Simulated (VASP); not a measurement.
# Si62Sb (a cell with a defect) in VASP: a series of runs

Si62Sb (a cell with a defect) is run at these levels: PBE; tasks: single point.

Program: VASP 6.6.1. These are calculated values, not measurements. Logs are shortened: lines on timing, memory, paths and dates and some standing lists are left out, and cuts for length are marked.

## (1) The cell of the first run

The cell holds a defect, 63 atoms: a = 10.860 Å, b = 10.860 Å, c = 10.860 Å, α = 90.00°, β = 90.00°, γ = 90.00°.

## (2) Single point, PBE, collinear spin

The input, INCAR:

```
SYSTEM = Si62Sb
PREC = Accurate
ENCUT = 520
EDIFF = 1E-6
ISMEAR = 0
SIGMA = 0.02
LREAL = Auto
LASPH = .TRUE.
NELM = 150
ALGO = Normal
ISIF = 2
LWAVE = .FALSE.
LCHARG = .FALSE.
ISPIN = 2
MAGMOM = 0 0 0 0 0 0 0 0 0 0 0.08 0 0 0 0 0 0 0 0 0 0 0 0 0 0 0 0 0 0 0 0 0 0 0 0 0 0 0 0 0 0 0 0 0 0 0 0 0 0 0 0 0 0 0 0 0 0 0 0.07 0 0 0 0
LORBIT = 11
GGA = PE
NELECT = 255.0
NBANDS = 168
```

The input, KPOINTS:

```
regular mesh
0
G
  1 1 1
  0 0 0
```

The input, POSCAR:

```
Si62Sb
1.0
   10.8600000000      0.0000000000      0.0000000000
    0.0000000000     10.8600000000      0.0000000000
    0.0000000000      0.0000000000     10.8600000000
Si Sb
62 1
Direct
    0.5006464088      0.0064195212      0.0033855433
    0.6319079190      0.1322982505      0.1213327808
    0.7557945672      0.2554513812     -0.0064332413
    0.8778645488      0.3794796501      0.1229394107
    0.7491363720      0.0006491713      0.2493709945
    0.8758095764      0.1258129834      0.3732245856
   -0.0029644567      0.0005360037      0.0033405157
    0.1263500921      0.1287926335      0.1227367403
    0.2516042357      0.2537996317     -0.0025780847
    0.3777782689      0.3736068140      0.1265373849
    0.5034052486      0.4963566298      0.0030626151
    0.6248450276      0.6279994475      0.1229386740
    0.7510597606      0.7515941989     -0.0008589319
    0.8760107735      0.8736185083      0.1271651934
    0.2455671271      0.0003226519      0.2520652855
    0.3763558932      0.1192612339      0.3772268877
    0.5014579190      0.2455065378      0.2515593002
    0.6224196133      0.3744431860      0.3747701657
    0.7476148250      0.4994437385      0.2481378453
    0.8810830571      0.6229794659      0.3677869245
    0.4995037753     -0.0075123389      0.5079823204
    0.6252879374      0.1257856354      0.6237453959
    0.7510527624      0.2509931860      0.4980764273
    0.8744152855      0.3745271639      0.6264972376
    0.7409441989     -0.0076976980      0.7495117864
    0.8716168508      0.1192134438      0.8724631676
    0.0045874770      0.5038271639     -0.0029994475
    0.1433438306      0.6318660221      0.1056857274
    0.2692803867      0.7664892265     -0.0201647330
    0.3758048803      0.8815379374      0.1267413444
    0.0006128913      0.2521846225      0.2484197053
    0.1260061694      0.3795382136      0.3711282689
    0.2520146409      0.5038579190      0.2444628913
    0.3759612339      0.6265626151      0.3742726519
    0.4993421731      0.7524220994      0.2488578269
    0.6246313076      0.8751454880      0.3755039595
   -0.0002957643      0.0007017495      0.4999837017
    0.1278046961      0.1322255064      0.6172170350
    0.2554339779      0.2554653775      0.4931982505
    0.3759084715      0.3779690608      0.6241151013
    0.5031787293      0.5028263352      0.4998999079
    0.6302680479      0.6291972376      0.6188289134
    0.7567565378      0.7500060773      0.4922494475
    0.8735232044      0.8750922652      0.6243514733
    0.2457850829      0.0062452118      0.7484632597
    0.3753790055      0.1276546041      0.8736860958
    0.5004422652      0.2522139963      0.7485348066
    0.6249022099      0.3780289134      0.8729361878
    0.7492748619      0.5028072744      0.7458453039
    0.8747947514      0.6265982505      0.8731173112
    0.0092655617      0.7454367403      0.2397466851
    0.1217776243      0.8734551565      0.3732072744
    0.0009264273      0.4996911602      0.5013144567
    0.1261631676      0.6277733886      0.6243437385
    0.2499367403      0.7514222836      0.4981395028
    0.3661742173      0.8717268877      0.6336090239
   -0.0025642726      0.2454528545      0.7475721915
    0.1223682320      0.3734575506      0.8711925414
    0.2461046041      0.4962491713      0.7459333333
    0.6153148250      0.8717396869      0.8829778085
    0.0002199816      0.7523699816      0.7496655617
    0.1222807551      0.8814899632      0.8732322284
    0.4453673112      0.7101434622      0.8034699816
```

Potentials or basis: VASP PAW PBE potentials, release 64 (Si, Sb).

On the command line:

```console
$ cat potpaw_PBE.64/Si/POTCAR potpaw_PBE.64/Sb/POTCAR > POTCAR
$ mpirun -np 1 vasp_gam > vasp.out
```

OUTCAR:

```text
SYSTEM = Si62Sb
   PREC = Accurate
   ENCUT = 520
   EDIFF = 1E-6
   ISMEAR = 0
   LREAL = Auto
   LASPH = .TRUE.
   NELM = 150
   ISIF = 2
   ISPIN = 2
   LORBIT = 11
   GGA = PE
   NELECT = 255.0

 ion  position               nearest neighbor table
   1  0.501  0.006  0.003-  60 2.32  30 2.34   2 2.35  46 2.36
   2  0.632  0.132  0.121-  17 2.35   3 2.35   1 2.35   5 2.37
   3  0.756  0.255  0.994-  26 2.35  48 2.35   2 2.35   4 2.35
   4  0.878  0.379  0.123-  31 2.35   3 2.35  19 2.36  27 2.36
   5  0.749  0.001  0.249-   6 2.36  36 2.36  14 2.36   2 2.37
   6  0.876  0.126  0.373-  23 2.35   5 2.36  37 2.36  31 2.36
[... 54 lines left out ...]
  61  0.000  0.752  0.750-  50 2.35  44 2.35  62 2.35  54 2.36
  62  0.122  0.881  0.873-  29 2.33  45 2.34   7 2.35  61 2.35
  63  0.445  0.710  0.803-  56 2.69  60 2.69  29 2.77  42 2.97  59 3.24  11 3.24

  LATTYP: Found a simple cubic cell.
 ALAT       =    10.8600000000

  Lattice vectors:

 A1 = (  10.8600000000,   0.0000000000,   0.0000000000)
 A2 = (   0.0000000000,  10.8600000000,   0.0000000000)
 A3 = (   0.0000000000,   0.0000000000,  10.8600000000)

Analysis of symmetry for initial positions (statically):
=====================================================================
 Subroutine PRICEL returns:
 Original cell was already a primitive cell.

 Routine SETGRP: Setting up the symmetry group for a
 simple cubic supercell.

 Subroutine GETGRP returns: Found  1 space group operations
 (whereof  1 operations were pure point group operations)
 out of a pool of 48 trial point group operations.

The static configuration has the point symmetry C_1 .

Analysis of symmetry for dynamics (positions and initial velocities):
=====================================================================
 Subroutine PRICEL returns:
 Original cell was already a primitive cell.

 Routine SETGRP: Setting up the symmetry group for a
 simple cubic supercell.

 Subroutine GETGRP returns: Found  1 space group operations
 (whereof  1 operations were pure point group operations)
 out of a pool of 48 trial point group operations.

The dynamic configuration has the point symmetry C_1 .

Analysis of structural, dynamic, and magnetic symmetry:
=====================================================================
 Subroutine PRICEL returns:
 Original cell was already a primitive cell.

 Routine SETGRP: Setting up the symmetry group for a
 simple cubic supercell.

 Subroutine GETGRP returns: Found  1 space group operations
 (whereof  1 operations were pure point group operations)
 out of a pool of 48 trial point group operations.
[... 243 lines left out ...]
  ---------------------------------------------------
  free energy    TOTEN  =      -318.27311870 eV

  energy without entropy =     -318.27311870  energy(sigma->0) =     -318.27311870

 E-fermi :   6.3361     XC(G=0):  -9.4123

 val. band max:        6.2539976581   @ k =   0.0000   0.0000   0.0000
 cond. band min:       6.4181761062   @ k =   0.0000   0.0000   0.0000
 fundamental gap:      0.1641784481
 Fermi energy:         6.3360680881

 spin component 1

 k-point     1 :       0.0000    0.0000    0.0000
  band No.  band energies     occupation
      1      -6.1663      1.00000
      2      -5.1612      1.00000
      3      -5.1125      1.00000
      4      -5.0976      1.00000
      5      -5.0928      1.00000
      6      -5.0388      1.00000
[... 131 lines left out ...]
    138       6.9773      0.00000
    139       7.0006      0.00000
 Fermi energy:         6.3360680881

 spin component 2

 k-point     1 :       0.0000    0.0000    0.0000
  band No.  band energies     occupation
      1      -6.1534      1.00000
      2      -5.1494      1.00000
      3      -5.0962      1.00000
      4      -5.0838      1.00000
      5      -5.0796      1.00000
      6      -5.0328      1.00000
[... 131 lines left out ...]
    138       7.0012      0.00000
    139       7.0176      0.00000
 [bands above 139 left out]

------------------------ aborting loop because EDIFF is reached ----------------------------------------

  FORCE on cell =-STRESS in cart. coord.  units (eV):
  Direction    XX          YY          ZZ          XY          YZ          ZX
  --------------------------------------------------------------------------------------
  -------------------------------------------------------------------------------------
  Total       33.9717102     36.8670262     33.9177922     -3.1881474      3.3758625     -0.6510952
  in kB       42.4950669     46.1168052     42.4276211     -3.9880400      4.2228520     -0.8144522
  external PRESSURE =      43.6798311 kB  Pullay stress =       0.0000000 kB

 VOLUME and BASIS-vectors are now :
 -----------------------------------------------------------------------------
  energy-cutoff  :      520.00
  volume of cell :     1280.82
      direct lattice vectors                 reciprocal lattice vectors
    10.860000000  0.000000000  0.000000000     0.092081031  0.000000000  0.000000000
     0.000000000 10.860000000  0.000000000     0.000000000  0.092081031  0.000000000
     0.000000000  0.000000000 10.860000000     0.000000000  0.000000000  0.092081031

 POSITION                                       TOTAL-FORCE (eV/Angst)
 -----------------------------------------------------------------------------------
      5.43702      0.06972      0.03677        -0.008254      0.002408     -0.004251
      6.86252      1.43676      1.31767        -0.004679     -0.002637      0.004257
      8.20793      2.77420     10.79013        -0.002303     -0.001729     -0.001350
      9.53361      4.12115      1.33512         0.001871     -0.001937      0.005975
      8.13562      0.00705      2.70817         0.000793      0.002827      0.001934
      9.51129      1.36633      4.05322         0.004359     -0.000671     -0.000988
[... 55 lines left out ...]
      1.32797      9.57298      9.48330        -0.002182     -0.003101      0.003171
      4.83669      7.71216      8.72568         0.019641     -0.057159      0.003264
 -----------------------------------------------------------------------------------
    total drift:                               -0.007464     -0.003613      0.000723

  FREE ENERGIE OF THE ION-ELECTRON SYSTEM (eV)
  ---------------------------------------------------
  free  energy   TOTEN  =      -318.2731186964 eV

  energy  without entropy=     -318.2731186959  energy(sigma->0) =     -318.27311870

 total charge

# of ion       s       p       d       tot
------------------------------------------
    1        0.743   0.967   0.000   1.710
    2        0.747   0.959   0.000   1.706
    3        0.742   0.955   0.000   1.697
    4        0.740   0.956   0.000   1.697
    5        0.741   0.956   0.000   1.697
    6        0.741   0.960   0.000   1.701
[... 55 lines left out ...]
   62        0.745   0.963   0.000   1.708
   63        1.227   1.143   0.050   2.420
--------------------------------------------------
tot         47.394  60.187   0.050 107.632

 magnetization (x)

# of ion       s       p       d       tot
------------------------------------------
    1        0.004   0.000   0.000   0.004
    2        0.000   0.005   0.000   0.005
    3        0.001   0.004   0.000   0.005
    4       -0.000   0.001   0.000   0.001
    5        0.001  -0.000   0.000   0.001
    6       -0.001  -0.001   0.000  -0.001
[... 55 lines left out ...]
   62       -0.000   0.003   0.000   0.002
   63        0.001  -0.003   0.004   0.002
--------------------------------------------------
tot          0.069   0.248   0.004   0.321
```

Wall time 12 min (1 thread of AMD EPYC 7R13 (Zen 3), shared host); peak memory 1.4 GiB.

Results:

```yaml
Free_energy: -318.2731 eV
Largest_force: 0.061 eV/Å
Net_moment: 1.00 μB per cell
Site_moments: Si +0.00, +0.01, -0.00, +0.08, +0.02 (each value once); Sb +0.00 μB
Valence_electrons_inside_the_program's_atomic_spheres: Si 1.71, 1.70, 1.68, 1.69, 1.67, 1.66 (each value once); Sb 2.42
```

Forces on the atoms (eV/Å):
```
Si  -0.008  0.002 -0.004
Si  -0.005 -0.003  0.004
Si  -0.002 -0.002 -0.001
Si   0.002 -0.002  0.006
Si   0.001  0.003  0.002
Si   0.004 -0.001 -0.001
Si   0.004  0.004 -0.002
Si  -0.006  0.001  0.007
Si   0.004  0.001 -0.006
Si  -0.003 -0.002  0.000
Si   0.019 -0.006  0.001
Si  -0.006 -0.005  0.002
Si   0.000 -0.005 -0.003
Si  -0.007 -0.004  0.001
Si   0.000  0.004 -0.008
Si   0.002 -0.003  0.003
Si  -0.005  0.004 -0.002
Si   0.006 -0.002 -0.003
Si   0.004  0.000  0.001
Si   0.003  0.001 -0.002
Si   0.000  0.005 -0.007
Si  -0.003 -0.001  0.006
Si  -0.002  0.001 -0.002
Si   0.003 -0.003 -0.001
Si   0.005  0.007 -0.006
Si   0.005 -0.001  0.009
Si   0.000  0.007 -0.005
Si  -0.012  0.001  0.016
Si  -0.033 -0.002  0.026
Si   0.005 -0.001  0.007
Si  -0.002  0.007 -0.001
Si  -0.002 -0.004  0.001
Si   0.007  0.007  0.000
Si   0.002 -0.004 -0.001
Si  -0.004  0.001  0.000
Si   0.003 -0.004  0.001
Si  -0.008  0.004 -0.004
Si  -0.003 -0.002  0.008
Si  -0.007 -0.006 -0.002
Si   0.009  0.004  0.003
Si   0.000  0.002 -0.003
Si  -0.013 -0.001  0.015
Si   0.006  0.007 -0.010
Si  -0.001 -0.003  0.001
Si   0.001  0.010  0.000
Si   0.002 -0.005 -0.002
Si  -0.003  0.005  0.001
Si  -0.002  0.000  0.003
Si   0.003  0.004 -0.003
Si   0.000 -0.005 -0.005
Si   0.002  0.003 -0.004
Si   0.004 -0.003  0.009
Si  -0.007 -0.006 -0.007
Si   0.002  0.002  0.007
Si  -0.001  0.000 -0.008
Si  -0.009  0.027 -0.035
Si   0.001  0.003 -0.006
Si   0.005  0.001  0.013
Si  -0.004 -0.002 -0.021
Si   0.029  0.018  0.007
Si  -0.001 -0.001  0.002
Si  -0.002 -0.003  0.003
Sb   0.020 -0.057  0.003
```

Caveat: the k points lie up to 0.58 Å⁻¹ apart; the cell carries a net charge on a neutralising background, which shifts energy and pressure; the cell is charged against a uniform background, so pressure and absolute levels hang on convention; spin-orbit coupling is left out, which moves the levels of the heavy elements.

[end of part 1 of 2]
